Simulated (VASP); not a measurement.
# ScICl2 (P-6m2) in VASP: relaxation of cell and atoms with PBE

Aim: the relaxation of cell and atoms of ScICl2 with PBE.

All numbers are computed with VASP 6.6.1; they aren't measurements. Logs are shortened: lines on timing, memory, paths and dates and some standing lists are left out, and cuts for length are marked.

## (1) The cell of the first run

Symmetry: P-6m2, No. 187, hexagonal system. Conventional cell: a = 3.704 Å, b = 3.704 Å, c = 9.702 Å, α = 90.00°, β = 90.00°, γ = 120.00°. Sc (site symmetry -6m2) has 2 Cl at 3.11 Å and 6 Sc at 3.70 Å within 4.1 Å. I (site symmetry -6m2) has 6 Cl at 2.75 Å and 6 I at 3.70 Å within 3.8 Å. Cl (site symmetry 3m) has 3 I at 2.75 Å and 1 Sc at 3.11 Å and 7 Cl at 3.47 to 3.70 Å within 3.8 Å.

The cell was built from a structure type or drawn by symmetry, and may not be a known phase.

## (2) Relaxation of cell and atoms, PBE

INCAR

```
SYSTEM = ScICl2
ALGO     = Normal         ! electronic algorithm
EDIFF    = 1E-7           ! SCF threshold, eV
EDIFFG   = -0.04          ! ionic threshold
ENCUT    = 600            ! plane-wave cutoff, eV
GGA      = PE             ! functional
IBRION   = 2              ! ionic algorithm
ISIF     = 3              ! what is computed and relaxed
ISMEAR   = 0              ! smearing method
LASPH    = .TRUE.         ! aspherical terms in the spheres
LCHARG   = .FALSE.        ! write CHGCAR
LREAL    = .FALSE.        ! projectors in reciprocal space
LWAVE    = .FALSE.        ! write WAVECAR
NELM     = 100            ! most SCF steps
NSW      = 90             ! ionic steps
PREC     = Accurate       ! precision mode
SIGMA    = 0.1            ! smearing width, eV
```

KPOINTS

```
k-points
0
G
  6 6 2
  0 0 0
```

POSCAR

```
ScICl2
1.0
    3.7041387500      0.0000000000      0.0000000000
   -1.8520693800      3.2078782600      0.0000000000
    0.0000000000      0.0000000000      9.7023947400
Sc I Cl
1 1 2
Direct
    0.3333333300      0.6666666700      0.0000000000
    0.6666666700      0.3333333300      0.5000000000
    0.3333333300      0.6666666700      0.6789465000
    0.3333333300      0.6666666700      0.3210535000
```

Potentials or basis: VASP PAW PBE potentials, release 64 (Sc_sv, I, Cl).

The run is started by

```console
$ cat potpaw_PBE.64/Sc_sv/POTCAR potpaw_PBE.64/I/POTCAR potpaw_PBE.64/Cl/POTCAR > POTCAR
$ mpirun -np 1 vasp_std > vasp.out
```

OUTCAR:

```text
SYSTEM = ScICl2
   EDIFF = 1E-7
   EDIFFG = -0.04
   ENCUT = 600
   GGA = PE
   IBRION = 2
   ISIF = 3
   ISMEAR = 0
   LASPH = .TRUE.
   LREAL = .FALSE.
   NELM = 100
   NSW = 90
   PREC = Accurate

 ion  position               nearest neighbor table
   1  0.333  0.667  0.000-
   2  0.667  0.333  0.500-   3 2.75   4 2.75   3 2.75   4 2.75   3 2.75   4 2.75
   3  0.333  0.667  0.679-   2 2.75   2 2.75   2 2.75
   4  0.333  0.667  0.321-   2 2.75   2 2.75   2 2.75

  LATTYP: Found a hexagonal cell.
 ALAT       =     3.7041387500
 C/A-ratio  =     2.6193389057

  Lattice vectors:

 A1 = (   3.7041387500,   0.0000000000,   0.0000000000)
 A2 = (  -1.8520693800,   3.2078782600,   0.0000000000)
 A3 = (   0.0000000000,   0.0000000000,   9.7023947400)

Analysis of symmetry for initial positions (statically):
=====================================================================
 Subroutine PRICEL returns:
 Original cell was already a primitive cell.

 Routine SETGRP: Setting up the symmetry group for a
 hexagonal supercell.

 Subroutine GETGRP returns: Found 12 space group operations
 (whereof 12 operations were pure point group operations)
 out of a pool of 24 trial point group operations.

The static configuration has the point symmetry D_3h.

Analysis of symmetry for dynamics (positions and initial velocities):
=====================================================================
 Subroutine PRICEL returns:
 Original cell was already a primitive cell.

 Routine SETGRP: Setting up the symmetry group for a
 hexagonal supercell.

 Subroutine GETGRP returns: Found 12 space group operations
 (whereof 12 operations were pure point group operations)
 out of a pool of 24 trial point group operations.

The dynamic configuration has the point symmetry D_3h.

 Subroutine INISYM returns: Found 12 space group operations
 (whereof 12 operations are pure point group operations),
 and found     1 'primitive' translations

----------------------------------------------------------------------------------------

                                     Primitive cell

  volume of cell :     115.2880

  direct lattice vectors                    reciprocal lattice vectors
     3.704138750  0.000000000  0.000000000     0.269968289  0.155866264  0.000000000
    -1.852069380  3.207878260  0.000000000     0.000000000  0.311732528  0.000000000
     0.000000000  0.000000000  9.702394740     0.000000000  0.000000000  0.103067338

  length of vectors
     3.704138750  3.704138755  9.702394740     0.311732529  0.311732528  0.103067338

  position of ions in fractional coordinates (direct lattice)
     0.333333330  0.666666670  0.000000000
     0.666666670  0.333333330  0.500000000
     0.333333330  0.666666670  0.678946500
     0.333333330  0.666666670  0.321053500

  ion indices of the primitive-cell ions
   primitive index   ion index
                 1           1
                 2           2
                 3           3
                 4           4

----------------------------------------------------------------------------------------

 KPOINTS: k-points

Automatic generation of k-mesh.
 Grid dimensions read from file:
 generate k-points for:    6    6    2

 Generating k-lattice:

  Cartesian coordinates                     Fractional coordinates (reciprocal lattice)
     0.044994715  0.025977711  0.000000000     0.166666667  0.000000000  0.000000000
     0.000000000  0.051955421  0.000000000     0.000000000  0.166666667  0.000000000
     0.000000000  0.000000000  0.051533669     0.000000000  0.000000000  0.500000000

  Length of vectors
     0.051955421  0.051955421  0.051533669

  Shift w.r.t. Gamma in fractional coordinates (k-lattice)
     0.000000000  0.000000000  0.000000000

 Subroutine IBZKPT returns following result:
 ===========================================

 Found     14 irreducible k-points:

 Following reciprocal coordinates:
            Coordinates               Weight
  0.000000  0.000000  0.000000      1.000000
  0.166667  0.000000  0.000000      6.000000
  0.333333 -0.000000  0.000000      6.000000
  0.500000  0.000000  0.000000      3.000000
  0.166667  0.166667  0.000000      6.000000
  0.333333  0.166667  0.000000     12.000000
  0.333333  0.333333  0.000000      2.000000
  0.000000  0.000000  0.500000      1.000000
  0.166667  0.000000  0.500000      6.000000
  0.333333 -0.000000  0.500000      6.000000
  0.500000  0.000000  0.500000      3.000000
  0.166667  0.166667  0.500000      6.000000
  0.333333  0.166667  0.500000     12.000000
  0.333333  0.333333  0.500000      2.000000
   k-points           NKPTS =     14   k-points in BZ     NKDIM =     14   number of bands    NBANDS=     20
   number of dos      NEDOS =    301   number of ions     NIONS =      4
   total plane-waves  NPLWV =  72000
   dimension x,y,z NGX =    30 NGY =   30 NGZ =   80
   dimension x,y,z NGXF=    60 NGYF=   60 NGZF=  160
   ions per type =               1   1   2
   NGX,Y,Z   is equivalent  to a cutoff of  13.46, 13.46, 13.71 a.u.
   NGXF,Y,Z  is equivalent  to a cutoff of  26.93, 26.93, 27.42 a.u.
 SYSTEM =  ScICl2
   PREC   = accura    normal or accurate (medium, high low for compatibility)
   ISTART =      0    job   : 0-new  1-cont  2-samecut
   ICHARG =      2    charge: 1-file 2-atom 10-const
   ISPIN  =      1    spin polarized calculation?
   LNONCOLLINEAR =      F non collinear calculations
   LSORBIT =      F    spin-orbit coupling
   LASPH  =      T    aspherical Exc in radial PAW
   ENCUT  =  600.0 eV  44.10 Ry    6.64 a.u.   7.40  7.40 19.38*2*pi/ulx,y,z
   NELM   =    100;   NELMIN=  2; NELMDL= -5     # of ELM steps
   EDIFF  = 0.1E-06   stopping-criterion for ELM
   LREAL  =      F    real-space projection
   EDIFFG = -.4E-01   stopping-criterion for IOM
   NSW    =     90    number of steps for IOM
   IBRION =      2    ionic relax: 0-MD 1-quasi-New 2-CG
   NFREE  =      1    steps in history (QN), initial steepest desc. (CG)
   ISIF   =      3    stress and relaxation
   ISYM   =      2    0-nonsym 1-usesym 2-fastsym
   POTIM  = 0.5000    time-step for ionic-motion
   TEBEG  =    0.0;   TEEND  =   0.0 temperature during run
   PSTRESS=    0.0 pullay stress
   NELECT =      32.0000    total number of electrons
   NUPDOWN=      -1.0000    fix difference up-down
   EMIN   =  10.00;   EMAX   =-10.00  energy-range for DOS
   EFERMI =   0.00;   METHOD = LEGACY
   ISMEAR =     0;   SIGMA  =   0.10  broadening in eV -4-tet -1-fermi 0-gaus
   EFERMI_NEDOS =   21; number of points for ismear=-14 and -15
   IALGO  =     38    algorithm
   IMIX   =      4    mixing-type and parameters
     AMIX     =   0.40;   BMIX     =  1.00
     AMIX_MAG =   1.60;   BMIX_MAG =  1.00
  volume/ion in A,a.u.               =      28.82       194.50
  Fermi-wavevector in a.u.,A,eV,Ry     =   1.067899  2.018036 15.516193  1.140408
  Thomas-Fermi vector in A             =   2.203530
   LORBIT       =      0    0 simple, 1 ext, 2 COOP (PROOUT), +10 PAW based schemes
   GGA     = PE    functional components
   LHFCALC =     F    Hartree Fock is set to
   AEXX    =    0.0000 exact exchange contribution
   IVDW    =     0    specifies the selected vdW correction
   LEPSILON=     F    determine dielectric tensor
   LRPA    =     F    only Hartree local field effects (RPA)
 conjugate gradient relaxation of ions
 non-spin polarized calculation
 Gauss-broadening in eV      SIGMA  =   0.10
  energy-cutoff  :      600.00
  volume of cell :      115.29
 maximum number of plane-waves:      3909
 NGX is ok and might be reduce to    30
   NGX = 15   NGY = 15   NGZ = 39

--------------------------------------- Ionic step        1  -------------------------------------------

 number of electron      32.0000003 magnetization

 Free energy of the ion-electron system (eV)
  ---------------------------------------------------
  ext. energy  EPLUGINS =         0.00000000
  ---------------------------------------------------
  free energy    TOTEN  =        -9.04169300 eV

  energy without entropy =       -8.98172056  energy(sigma->0) =       -9.01170678

------------------------ aborting loop because EDIFF is reached ----------------------------------------

  FORCE on cell =-STRESS in cart. coord.  units (eV):
  Direction    XX          YY          ZZ          XY          YZ          ZX
  --------------------------------------------------------------------------------------
  -------------------------------------------------------------------------------------
  Total        5.2860111      5.2860111      2.9422403     -0.0000000     -0.0000000      0.0000000
  in kB       73.4606193     73.4606194     40.8888275     -0.0000001     -0.0000000      0.0000000
  external PRESSURE =      62.6033554 kB  Pullay stress =       0.0000000 kB
[... 95 lines left out ...]
  FREE ENERGIE OF THE ION-ELECTRON SYSTEM (eV)
  ---------------------------------------------------
  free  energy   TOTEN  =       -10.7543709033 eV

  energy  without entropy=      -10.6793389415  energy(sigma->0) =      -10.71685492

[... ionic steps 4 to 27 ...]

--------------------------------------- Ionic step       28  -------------------------------------------

 number of electron      32.0000009 magnetization

------------------------ aborting loop because EDIFF is reached ----------------------------------------

  FORCE on cell =-STRESS in cart. coord.  units (eV):
  Direction    XX          YY          ZZ          XY          YZ          ZX
  --------------------------------------------------------------------------------------
  -------------------------------------------------------------------------------------
  Total       -0.1577066     -0.1577066     -1.6629141      0.0000000     -0.0000000      0.0000000
  in kB       -1.6256086     -1.6256086    -17.1409880      0.0000000     -0.0000000      0.0000000
  external PRESSURE =      -6.7974017 kB  Pullay stress =       0.0000000 kB
[... 23 lines left out ...]
  energy  without entropy=      -14.2391446351  energy(sigma->0) =      -14.25455508

--------------------------------------- Ionic step       29  -------------------------------------------

 number of electron      31.9999991 magnetization

 E-fermi :   0.3572     XC(G=0):  -7.4806

 val. band max:        0.3481742142   @ k =   0.5000   0.0000   0.5000
 cond. band min:       0.3839598873   @ k =   0.5000   0.0000   0.5000
 fundamental gap:      0.0357856731
 Fermi energy:         0.3571502806

 k-point     1 :       0.0000    0.0000    0.0000
  band No.  band energies     occupation
      1     -49.2091      2.00000
      2     -27.9394      2.00000
      3     -27.9394      2.00000
      4     -27.7764      2.00000
      5     -14.3647      2.00000
      6     -13.8938      2.00000
[... 12 lines left out ...]
     19       1.9359      0.00000
[... 333 lines left out ...]
  energy  without entropy=      -14.1049456009  energy(sigma->0) =      -14.12037263

--------------------------------------- Ionic step       30  -------------------------------------------

 number of electron      32.0000012 magnetization

 Free energy of the ion-electron system (eV)
  ---------------------------------------------------
  ext. energy  EPLUGINS =         0.00000000
  ---------------------------------------------------
  free energy    TOTEN  =       -14.27941756 eV

  energy without entropy =      -14.24856251  energy(sigma->0) =      -14.26399004

 E-fermi :  -0.0386     XC(G=0):  -7.3220

 val. band max:       -0.0507239634   @ k =   0.1667   0.1667   0.0000
 cond. band min:      -0.0125818480   @ k =   0.5000   0.0000   0.5000
 fundamental gap:      0.0381421154
 Fermi energy:        -0.0385920595

 k-point     1 :       0.0000    0.0000    0.0000
  band No.  band energies     occupation
      1     -49.8203      2.00000
      2     -28.5522      2.00000
      3     -28.5522      2.00000
      4     -28.2331      2.00000
      5     -14.3765      2.00000
      6     -14.0510      2.00000
[... 12 lines left out ...]
     19       1.4235      0.00000
[... 329 lines left out ...]
  FREE ENERGIE OF THE ION-ELECTRON SYSTEM (eV)
  ---------------------------------------------------
  free  energy   TOTEN  =       -14.2794175625 eV

  energy  without entropy=      -14.2485625146  energy(sigma->0) =      -14.26399004

 reached required accuracy - stopping structural energy minimisation
```

It took 37 min on 1 thread of AMD EPYC 7R43 (Zen 3), shared host; peak memory 0.25 GiB.

What came out:

```
Free energy                           : -14.2794 eV
Relaxed volume                        : 38.40 Å³/atom
Relaxed cell                          : a = 3.682 Å, b = 3.682 Å, c = 13.081 Å, α = 90.00°, β = 90.00°, γ = 120.00°
Space group after relaxing (to 0.1 Å) : P-6m2 (No. 187)
Pressure after relaxing               : -0.1 GPa
Largest force after relaxing          : 0.005 eV/Å
Band gap on the k mesh                : zero (bands 16 and 17 overlap by 1.12 eV)
```

Forces in eV/Å, atoms in the order of the input:
```
Sc   0.000  0.000  0.000
I    0.000  0.000  0.000
Cl   0.000  0.000  0.005
Cl   0.000  0.000 -0.005
```

Final structure:
```
CELL_PARAMETERS angstrom
3.68232 0.00000 0.00000
-1.84116 3.18898 0.00000
0.00000 0.00000 13.08148
ATOMIC_POSITIONS crystal
Sc 0.33333 0.66667 0.00000
I 0.66667 0.33333 0.50000
Cl 0.33333 0.66667 0.82648
Cl 0.33333 0.66667 0.17352
```

Caveat: the volume moved by over 15 % at a fixed basis, so the end points are rough; spin-orbit coupling is left out, which moves the levels of the heavy elements; this functional lacks dispersion, which binds the layers, so the pressure and a relaxed spacing across them are unreliable.
